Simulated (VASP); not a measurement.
Rh:

```
CELL_PARAMETERS angstrom
1.43653 0.82938 1.85503
-1.43653 0.82938 1.85503
0.00000 -1.65876 1.85503
ATOMIC_POSITIONS crystal
Rh 0.00000 0.00000 0.00000
```

* Program: VASP 6.6.1
* Task: relaxation of cell and atoms
* Functional: PBEsol
* Potentials or basis: VASP PAW PBE potentials, release 64 (Rh_pv)
* Cutoff: 500 eV
* k mesh: 9 × 9 × 9
* Occupations: gaussian, width 0.1 eV
* Spin: no spin polarisation

At the start: pressure 24.9 GPa; volume 13.26 Å³/atom.

Q: Where does the relaxation end?

A: Over 8 steps the energy falls by 633.0 meV/atom and the volume is 13.49 Å³/atom (+1.7 %); space group Fm-3m (No. 225, to 0.05 Å).

The path:
```tsv
step	energy change (eV)	largest force (eV/Å)	pressure (GPa)	volume (Å³)
1	0.0000	0.0000	24.94	13.26
2	-0.0509	0.0000	-37.80	17.15
3	-0.4151	0.0000	-22.85	15.12
4	-0.2337	0.0000	34.09	12.66
5	-0.6081	0.0000	-10.70	14.04
6	-0.5745	0.0000	20.16	12.74
7	-0.6330	0.0000	-0.37	13.50
8	-0.6330	0.0000	-0.08	13.49
```

Final structure:
```yaml
crystal:
  lattice:
    - [1.33676, 0.77178, 2.17898]
    - [-1.33676, 0.77178, 2.17898]
    - [0.00000, -1.54355, 2.17898]
  atoms:
    - { symbol: Rh, position: [0.00000, 0.00000, 0.00000] }
```

Caveat: the PAW data sets were made with another functional, which shifts forces and pressure a little.

Run time: the PBEsol cell relaxation behind this took 27 s of wall time on one MPI rank of Intel Xeon 6975P-C (Granite Rapids). Command: `mpirun -np 1 vasp_std > vasp.out`. The host was shared with other jobs.
